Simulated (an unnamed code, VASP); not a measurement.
## MgW in VASP and in the unnamed code

File INCAR:

```
SYSTEM = MgW
ALGO = Normal
EDIFF = 1E-7
ENCUT = 520
GGA = PE
ISIF = 2
ISMEAR = 0
LASPH = .TRUE.
LCHARG = .TRUE.
LELF = .TRUE.
LREAL = .FALSE.
LVHAR = .TRUE.
LWAVE = .FALSE.
NBANDS = 24
NELM = 60
PREC = Accurate
SIGMA = 0.2
```

File KPOINTS:

```
k-points
0
G
  8 6 4
  0 0 0
```

POSCAR

```
MgW
1.0
    0.0000000000      2.7172573460      0.0000000000
    0.0000000000      0.0000000000      4.6391424123
    5.4345146921      0.0000000000      0.0000000000
Mg W
2 2
Direct
    0.0000000000      0.0000000000      0.5000000000
    0.0000000000      0.0000000000      0.0000000000
    0.5000000000      0.5000000000      0.2500000000
    0.5000000000      0.5000000000      0.7500000000
```

Input for the unnamed code:

```yaml
crystal:
  lattice:
    - [0.0, 2.717257346, 0.0]
    - [0.0, 0.0, 4.6391424123]
    - [5.4345146921, 0.0, 0.0]
  atoms:
    - { symbol: Mg, position: [0.0, 0.0, 0.5] }
    - { symbol: Mg, position: [0.0, 0.0, 0.0] }
    - { symbol: W, position: [0.5, 0.5, 0.25] }
    - { symbol: W, position: [0.5, 0.5, 0.75] }
basis:
  ecutwfc: 420
kpoints:
  mp_grid: { grid: [8, 6, 4] }
hamiltonian:
  xc: pbe
scf:
  occupations: { method: gaussian, width: 0.2 }
  lower_state_search: "off"
output:
  forces: true
  stress: true
  eigenvalues: true
```

Alike in both runs: task single point; functional PBE; k mesh 8 × 6 × 4; occupations gaussian, width 0.2 eV; no spin polarisation.

|  | VASP | unnamed code |
| --- | --- | --- |
| version | VASP 6.6.1 | unnamed code |
| potentials or method | VASP PAW PBE potentials, release 64 (Mg, W_sv) | scalar-relativistic, plane waves, PAW |
| plane-wave cutoff (eV) | 520 | 420 |
| valence electrons in the cell | 32 | 48 |

VASP gave:

| Quantity | Value |
| --- | --- |
| gap on the k mesh at the Fermi level (eV) | none |
| pressure (GPa) | 0.4 |
| traceless stress, the component that is largest in VASP (GPa) | -0.50 |

Q: Which values does the unnamed code return?

A: gap on the k mesh at the Fermi level (eV): none; pressure (GPa): 0.3; traceless stress, the component that is largest in VASP (GPa): -0.30.

A gap of «none» marks a metal or a gap that the smearing closes. The functional is the same, so the differences come from potentials, cutoffs and numerics. VASP's potentials hold 32 valence electrons a cell and the unnamed code's 48, so a difference there can come from the potentials and not from the codes.

Spin-orbit coupling is off throughout.

How long it took:

|  | VASP | unnamed code |
| --- | --- | --- |
| wall time | not given | 5.5 s |
| run on | 1 core | 1 thread |
| processor | Intel Xeon 8259CL | Intel Xeon Platinum 8488C (Sapphire Rapids) |
| launch command | `mpirun -np 1 vasp_std > vasp.out` | `dft run input.yaml --threads 1 --pin off --max-ram 2560MiB --backend cpu --events-out ev --progress --plain --runs-dir out` |

Each time is that of a single run on a host shared with other jobs, which can slow it. A time includes anything else that the run computed. The unnamed code was a development build.
